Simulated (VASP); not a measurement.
Input of a VASP 6.6.1 run:

POSCAR

```
Tl
1.0
   -1.9992300000      1.9410000000      1.9410000000
    1.9992300000     -1.9410000000      1.9410000000
    1.9992300000      1.9410000000     -1.9410000000
Tl
1
Direct
    0.0000000000      0.0000000000      0.0000000000
```

File INCAR.step1:

```
PREC     = Accurate       # precision mode
ENCUT    = 520            # plane-wave cutoff, eV
ISMEAR   = 0              # smearing method
SIGMA    = 0.15           # smearing width, eV
LREAL    = F              # projectors in reciprocal space
LASPH    = T              # aspherical terms in the spheres
NELM     = 60             # most SCF steps
NBANDS   = 12             # bands
GGA      = PE             # functional
ALGO     = Normal         # electronic algorithm
EDIFF    = 1E-4           # SCF threshold, eV
LWAVE    = T              # write WAVECAR
LCHARG   = F              # write CHGCAR
```

File INCAR.step2:

```
PREC     = Accurate       # precision mode
ENCUT    = 520            # plane-wave cutoff, eV
EDIFF    = 1E-6           # SCF threshold, eV
ISMEAR   = 0              # smearing method
SIGMA    = 0.15           # smearing width, eV
LREAL    = F              # projectors in reciprocal space
LASPH    = T              # aspherical terms in the spheres
NELM     = 60             # most SCF steps
ALGO     = Normal         # electronic algorithm
ISIF     = 2              # what is computed and relaxed
LWAVE    = F              # write WAVECAR
LCHARG   = F              # write CHGCAR
METAGGA  = R2SCAN         # meta-GGA
LMIXTAU  = T            
NBANDS   = 12             # bands
ISTART   = 1
```

The input KPOINTS:

```
regular mesh
0
Gamma
  18 18 18
```

Potentials or basis: VASP PAW PBE potentials, release 64 (Tl_d).

Launch:

```bash
$ cat potpaw_PBE.64/Tl_d/POTCAR > POTCAR
$ cp INCAR.step1 INCAR
$ mpirun -np 1 vasp_std > vasp.out
$ cp INCAR.step2 INCAR
$ mpirun -np 1 vasp_std > vasp.out
```

Task: Predict the pressure.

Result: -0.1 GPa.

Task: Estimate the band gap on the k mesh.

Result: Zero (an odd number of electrons rules out a gap without spin polarisation).

Stress tensor (GPa, compression positive):
```
-0.38  0.00  0.00
 0.00 -0.02  0.00
 0.00  0.00 -0.02
```

Caveat: the cell differs from its parent crystal (strain +0.0300 x Voigt [1, 0, 0, 0, 0, 0]); the PAW data sets were made with another functional, which shifts forces and pressure a little; spin-orbit coupling is left out, which moves the levels of the heavy elements.

Timing: the r2SCAN single point behind this took 4.7 min on one MPI rank of Intel Xeon 6975P-C (Granite Rapids). The host was shared with other jobs.
